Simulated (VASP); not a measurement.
# SnTe (Fm-3m) in VASP: notebook

SnTe is run at these levels: PBE; tasks: single point.

Everything below comes from runs of VASP 6.6.1. Logs are shortened: lines on timing, memory, paths and dates and some standing lists are left out, and cuts for length are marked.

### 1 The cell of the first run

It takes space group Fm-3m (No. 225, cubic). The conventional cell has a = 6.413 Å, b = 6.413 Å, c = 6.413 Å, α = 90.00°, β = 90.00°, γ = 90.00°. Within 4.2 Å of Sn (site symmetry m-3m) lie 6 Te at 3.21 Å. Within 4.2 Å of Te (site symmetry m-3m) lie 6 Sn at 3.21 Å.

### 2 Single point, PBE

INCAR reads:

```
SYSTEM = SnTe
  ALGO = Normal
  EDIFF = 1E-6
  ENCUT = 500
  GGA = PE
  GGA_COMPAT = .False.
  ISIF = 2
  ISMEAR = 0
  LASPH = .True.
  LCHARG = .False.
  LREAL = .False.
  LWAVE = .False.
  NBANDS = 17
  NELM = 120
  PREC = Accurate
  SIGMA = 0.01
```

KPOINTS reads:

```
k-points
0
Gamma
  8 8 8
  0 0 0
```

POSCAR reads:

```
SnTe
1.0
    0.0000000000      3.2067317715      3.2067317715
    3.2067317715      0.0000000000      3.2067317715
    3.2067317715      3.2067317715      0.0000000000
Sn Te
1 1
Direct
    0.0000000000      0.0000000000      0.0000000000
    0.5000000000      0.5000000000      0.5000000000
```

Potentials or basis: VASP PAW PBE potentials, release 64 (Sn_d, Te).

Run with:

```sh
cat potpaw_PBE.64/Sn_d/POTCAR potpaw_PBE.64/Te/POTCAR > POTCAR
mpirun -np 1 vasp_std > vasp.out
```

OUTCAR:

```text
SYSTEM = SnTe
   EDIFF = 1E-6
   ENCUT = 500
   GGA = PE
   ISIF = 2
   ISMEAR = 0
   LASPH = .True.
   LREAL = .False.
   NELM = 120
   PREC = Accurate

 ion  position               nearest neighbor table
   1  0.000  0.000  0.000-   2 3.21   2 3.21   2 3.21   2 3.21   2 3.21   2 3.21
   2  0.500  0.500  0.500-   1 3.21   1 3.21   1 3.21   1 3.21   1 3.21   1 3.21

  LATTYP: Found a face centered cubic cell.
 ALAT       =     6.4134635430

  Lattice vectors:

 A1 = (   0.0000000000,   3.2067317715,   3.2067317715)
 A2 = (   3.2067317715,   0.0000000000,   3.2067317715)
 A3 = (   3.2067317715,   3.2067317715,   0.0000000000)

Analysis of symmetry for initial positions (statically):
=====================================================================
 Subroutine PRICEL returns:
 Original cell was already a primitive cell.

 Routine SETGRP: Setting up the symmetry group for a
 face centered cubic supercell.

 Subroutine GETGRP returns: Found 48 space group operations
 (whereof 48 operations were pure point group operations)
 out of a pool of 48 trial point group operations.

The static configuration has the point symmetry O_h .

Analysis of symmetry for dynamics (positions and initial velocities):
=====================================================================
 Subroutine PRICEL returns:
 Original cell was already a primitive cell.

 Routine SETGRP: Setting up the symmetry group for a
 face centered cubic supercell.

 Subroutine GETGRP returns: Found 48 space group operations
 (whereof 48 operations were pure point group operations)
 out of a pool of 48 trial point group operations.

The dynamic configuration has the point symmetry O_h .

 Subroutine INISYM returns: Found 48 space group operations
 (whereof 48 operations are pure point group operations),
 and found     1 'primitive' translations

----------------------------------------------------------------------------------------

                                     Primitive cell

  volume of cell :      65.9505

  direct lattice vectors                    reciprocal lattice vectors
     0.000000000  3.206731771  3.206731771    -0.155921990  0.155921990  0.155921990
     3.206731771  0.000000000  3.206731771     0.155921990 -0.155921990  0.155921990
     3.206731771  3.206731771  0.000000000     0.155921990  0.155921990 -0.155921990

  length of vectors
     4.535003562  4.535003562  4.535003562     0.270064809  0.270064809  0.270064809

  position of ions in fractional coordinates (direct lattice)
     0.000000000  0.000000000  0.000000000
     0.500000000  0.500000000  0.500000000

  ion indices of the primitive-cell ions
   primitive index   ion index
                 1           1
                 2           2

----------------------------------------------------------------------------------------

 KPOINTS: k-points

Automatic generation of k-mesh.
 Grid dimensions read from file:
 generate k-points for:    8    8    8

 Generating k-lattice:

  Cartesian coordinates                     Fractional coordinates (reciprocal lattice)
    -0.019490249  0.019490249  0.019490249     0.125000000  0.000000000  0.000000000
     0.019490249 -0.019490249  0.019490249     0.000000000  0.125000000  0.000000000
     0.019490249  0.019490249 -0.019490249     0.000000000  0.000000000  0.125000000

  Length of vectors
     0.033758101  0.033758101  0.033758101

  Shift w.r.t. Gamma in fractional coordinates (k-lattice)
     0.000000000  0.000000000  0.000000000

 Subroutine IBZKPT returns following result:
 ===========================================

 Found     29 irreducible k-points:

 Following reciprocal coordinates:
            Coordinates               Weight
  0.000000  0.000000  0.000000      1.000000
  0.125000  0.000000  0.000000      8.000000
  0.250000  0.000000  0.000000      8.000000
  0.375000  0.000000  0.000000      8.000000
  0.500000  0.000000  0.000000      4.000000
  0.125000  0.125000  0.000000      6.000000
[... 16 lines left out ...]
  0.500000  0.250000  0.125000     48.000000
 -0.375000  0.250000  0.125000     24.000000
 [... further k-points ...]
   k-points           NKPTS =     29   k-points in BZ     NKDIM =     29   number of bands    NBANDS=     17
   number of dos      NEDOS =    301   number of ions     NIONS =      2
   total plane-waves  NPLWV =  46656
   dimension x,y,z NGX =    36 NGY =   36 NGZ =   36
   dimension x,y,z NGXF=    72 NGYF=   72 NGZF=   72
   ions per type =               1   1
   NGX,Y,Z   is equivalent  to a cutoff of  13.20, 13.20, 13.20 a.u.
   NGXF,Y,Z  is equivalent  to a cutoff of  26.39, 26.39, 26.39 a.u.
 SYSTEM =  SnTe
   PREC   = accura    normal or accurate (medium, high low for compatibility)
   ISTART =      0    job   : 0-new  1-cont  2-samecut
   ICHARG =      2    charge: 1-file 2-atom 10-const
   ISPIN  =      1    spin polarized calculation?
   LNONCOLLINEAR =      F non collinear calculations
   LSORBIT =      F    spin-orbit coupling
   LASPH  =      T    aspherical Exc in radial PAW
   ENCUT  =  500.0 eV  36.75 Ry    6.06 a.u.   8.27  8.27  8.27*2*pi/ulx,y,z
   NELM   =    120;   NELMIN=  2; NELMDL= -5     # of ELM steps
   EDIFF  = 0.1E-05   stopping-criterion for ELM
   LREAL  =      F    real-space projection
   EDIFFG = 0.1E-04   stopping-criterion for IOM
   NSW    =      0    number of steps for IOM
   IBRION =     -1    ionic relax: 0-MD 1-quasi-New 2-CG
   NFREE  =      0    steps in history (QN), initial steepest desc. (CG)
   ISIF   =      2    stress and relaxation
   ISYM   =      2    0-nonsym 1-usesym 2-fastsym
   POTIM  = 0.5000    time-step for ionic-motion
   TEBEG  =    0.0;   TEEND  =   0.0 temperature during run
   PSTRESS=    0.0 pullay stress
   NELECT =      20.0000    total number of electrons
   NUPDOWN=      -1.0000    fix difference up-down
   EMIN   =  10.00;   EMAX   =-10.00  energy-range for DOS
   EFERMI =   0.00;   METHOD = LEGACY
   ISMEAR =     0;   SIGMA  =   0.01  broadening in eV -4-tet -1-fermi 0-gaus
   EFERMI_NEDOS =   21; number of points for ismear=-14 and -15
   IALGO  =     38    algorithm
   IMIX   =      4    mixing-type and parameters
     AMIX     =   0.40;   BMIX     =  1.00
     AMIX_MAG =   1.60;   BMIX_MAG =  1.00
  volume/ion in A,a.u.               =      32.98       222.53
  Fermi-wavevector in a.u.,A,eV,Ry     =   1.099881  2.078473 16.459475  1.209737
  Thomas-Fermi vector in A             =   2.236282
   LORBIT       =      0    0 simple, 1 ext, 2 COOP (PROOUT), +10 PAW based schemes
   GGA     = PE    functional components
   LHFCALC =     F    Hartree Fock is set to
   AEXX    =    0.0000 exact exchange contribution
   IVDW    =     0    specifies the selected vdW correction
   LEPSILON=     F    determine dielectric tensor
   LRPA    =     F    only Hartree local field effects (RPA)
 non-spin polarized calculation
 Gauss-broadening in eV      SIGMA  =   0.01
  energy-cutoff  :      500.00
  volume of cell :       65.95
 maximum number of plane-waves:      1700
 NGX is ok and might be reduce to    36

 number of electron      20.0000005 magnetization

 Free energy of the ion-electron system (eV)
  ---------------------------------------------------
  ext. energy  EPLUGINS =         0.00000000
  ---------------------------------------------------
  free energy    TOTEN  =        -7.56376720 eV

  energy without entropy =       -7.56376716  energy(sigma->0) =       -7.56376718

 E-fermi :   6.3308     XC(G=0):  -9.2586

 val. band max:        6.3030125446   @ k =   0.5000   0.0000   0.0000
 cond. band min:       6.3586033987   @ k =   0.5000   0.0000   0.0000
 fundamental gap:      0.0555908541
 Fermi energy:         6.3308079809

 k-point     1 :       0.0000    0.0000    0.0000
  band No.  band energies     occupation
      1     -15.5753      2.00000
      2     -15.5753      2.00000
      3     -15.5723      2.00000
      4     -15.5723      2.00000
      5     -15.5723      2.00000
      6      -6.1092      2.00000
[... 9 lines left out ...]
     16      11.1586      0.00000
     17      13.1349      0.00000

 k-point     2 :       0.1250    0.0000    0.0000
  band No.  band energies     occupation
      1     -15.5758      2.00000
      2     -15.5758      2.00000
      3     -15.5721      2.00000
      4     -15.5716      2.00000
      5     -15.5716      2.00000
      6      -5.9881      2.00000
[... 9 lines left out ...]
     16      11.4650      0.00000
     17      14.0334      0.00000

 k-point     3 :       0.2500    0.0000    0.0000
  band No.  band energies     occupation
      1     -15.5772      2.00000
      2     -15.5772      2.00000
      3     -15.5716      2.00000
      4     -15.5696      2.00000
      5     -15.5696      2.00000
      6      -5.6497      2.00000
[... 9 lines left out ...]
     16      12.3182      0.00000
     17      15.9309      0.00000

 k-point     4 :       0.3750    0.0000    0.0000
  band No.  band energies     occupation
      1     -15.5787      2.00000
      2     -15.5787      2.00000
      3     -15.5711      2.00000
      4     -15.5675      2.00000
      5     -15.5675      2.00000
      6      -5.2033      2.00000
[... 9 lines left out ...]
     16      13.6454      0.00000
     17      16.3398      0.00000

 k-point     5 :       0.5000    0.0000    0.0000
  band No.  band energies     occupation
      1     -15.5793      2.00000
      2     -15.5793      2.00000
      3     -15.5710      2.00000
      4     -15.5666      2.00000
      5     -15.5666      2.00000
      6      -4.9575      2.00000
[... 9 lines left out ...]
     16      15.1034      0.00000
     17      15.1034      0.00000

 k-point     6 :       0.1250    0.1250    0.0000
  band No.  band energies     occupation
      1     -15.5769      2.00000
      2     -15.5747      2.00000
      3     -15.5728      2.00000
      4     -15.5711      2.00000
      5     -15.5711      2.00000
      6      -5.9483      2.00000
[... 9 lines left out ...]
     16      11.9663      0.00000
     17      13.3103      0.00000

 k-point     7 :       0.2500    0.1250    0.0000
  band No.  band energies     occupation
      1     -15.5786      2.00000
      2     -15.5751      2.00000
      3     -15.5726      2.00000
      4     -15.5697      2.00000
      5     -15.5693      2.00000
      6      -5.6837      2.00000
[... 9 lines left out ...]
     16      12.8732      0.00000
     17      14.3930      0.00000

 k-point     8 :       0.3750    0.1250    0.0000
  band No.  band energies     occupation
      1     -15.5801      2.00000
      2     -15.5766      2.00000
      3     -15.5716      2.00000
      4     -15.5683      2.00000
      5     -15.5672      2.00000
      6      -5.2689      2.00000
[... 9 lines left out ...]
     16      14.1809      0.00000
     17      16.0824      0.00000
[... 203 lines left out ...]
      1     -15.5867      2.00000
      2     -15.5743      2.00000
      3     -15.5725      2.00000
      4     -15.5647      2.00000
      5     -15.5644      2.00000
      6      -4.7490      2.00000
[... 9 lines left out ...]
     16      15.7136      0.00000
     17      16.2473      0.00000

 k-point    20 :      -0.3750    0.3750    0.0000
  band No.  band energies     occupation
      1     -15.5849      2.00000
      2     -15.5743      2.00000
      3     -15.5722      2.00000
      4     -15.5659      2.00000
      5     -15.5650      2.00000
      6      -4.6675      2.00000
[... 9 lines left out ...]
     16      14.7303      0.00000
     17      16.7573      0.00000

 k-point    21 :       0.5000    0.5000    0.0000
  band No.  band energies     occupation
      1     -15.5882      2.00000
      2     -15.5752      2.00000
      3     -15.5715      2.00000
      4     -15.5638      2.00000
      5     -15.5638      2.00000
      6      -4.7026      2.00000
[... 9 lines left out ...]
     16      16.7331      0.00000
     17      17.0084      0.00000

 k-point    22 :       0.3750    0.2500    0.1250
  band No.  band energies     occupation
      1     -15.5804      2.00000
      2     -15.5753      2.00000
      3     -15.5725      2.00000
      4     -15.5683      2.00000
      5     -15.5678      2.00000
      6      -5.3800      2.00000
[... 9 lines left out ...]
     16      14.2802      0.00000
     17      14.5232      0.00000

 k-point    23 :       0.5000    0.2500    0.1250
  band No.  band energies     occupation
      1     -15.5814      2.00000
      2     -15.5764      2.00000
      3     -15.5712      2.00000
      4     -15.5676      2.00000
      5     -15.5665      2.00000
      6      -4.9977      2.00000
[... 9 lines left out ...]
     16      14.4968      0.00000
     17      15.7211      0.00000

 k-point    24 :      -0.3750    0.2500    0.1250
  band No.  band energies     occupation
      1     -15.5816      2.00000
      2     -15.5771      2.00000
      3     -15.5699      2.00000
      4     -15.5682      2.00000
      5     -15.5658      2.00000
      6      -4.8000      2.00000
[... 9 lines left out ...]
     16      15.6145      0.00000
     17      15.7069      0.00000

 [... further k-points ...]
[... 5 lines left out ...]
  --------------------------------------------------------------------------------------
  -------------------------------------------------------------------------------------
  Total       -0.0316584     -0.0316584     -0.0316584      0.0000000      0.0000000      0.0000000
  in kB       -0.7690990     -0.7690990     -0.7690990      0.0000000      0.0000000      0.0000000
  external PRESSURE =      -0.7690990 kB  Pullay stress =       0.0000000 kB

 VOLUME and BASIS-vectors are now :
 -----------------------------------------------------------------------------
  energy-cutoff  :      500.00
  volume of cell :       65.95
      direct lattice vectors                 reciprocal lattice vectors
     0.000000000  3.206731771  3.206731771    -0.155921990  0.155921990  0.155921990
     3.206731771  0.000000000  3.206731771     0.155921990 -0.155921990  0.155921990
     3.206731771  3.206731771  0.000000000     0.155921990  0.155921990 -0.155921990

 POSITION                                       TOTAL-FORCE (eV/Angst)
 -----------------------------------------------------------------------------------
      0.00000      0.00000      0.00000        -0.000000      0.000000     -0.000000
      3.20673      3.20673      3.20673         0.000000      0.000000      0.000000
 -----------------------------------------------------------------------------------
    total drift:                               -0.000000      0.000000      0.000000

  FREE ENERGIE OF THE ION-ELECTRON SYSTEM (eV)
  ---------------------------------------------------
  free  energy   TOTEN  =        -7.5637671970 eV

  energy  without entropy=       -7.5637671581  energy(sigma->0) =       -7.56376718
```

Wall time 24 s (1 thread of Intel Xeon 8481C, shared host); peak memory 0.21 GiB.

What came out:

| Property | Result |
| --- | --- |
| Free energy | -7.5638 eV |
| Pressure | -0.1 GPa |
| Band gap on the k mesh | 0.06 eV |

Levels at points of the mesh, in eV from the valence-band top:
| k point | band 7 | band 8 | band 9 | band 10 | band 11 | band 12 | band 13 | band 14 |
| --- | --- | --- | --- | --- | --- | --- | --- | --- |
| (0.00, 0.00, 0.00) | -4.87 | -1.99 | -1.99 | -1.99 | 3.25 | 3.25 | 3.25 | 4.86 |
| (0.50, 0.00, 0.00) | -8.05 | -1.67 | -1.67 | 0.00 | 0.06 | 0.46 | 0.46 | 7.67 |
| (0.50, 0.50, 0.00) | -6.42 | -5.20 | -3.48 | -3.48 | 2.39 | 4.68 | 4.68 | 6.01 |

Caveat: semilocal functionals underestimate gaps, and a narrow one can read as zero; spin-orbit coupling is left out, which moves the levels of the heavy elements. A k mesh can miss the band edges.

(Continued in part 2 of 2.)
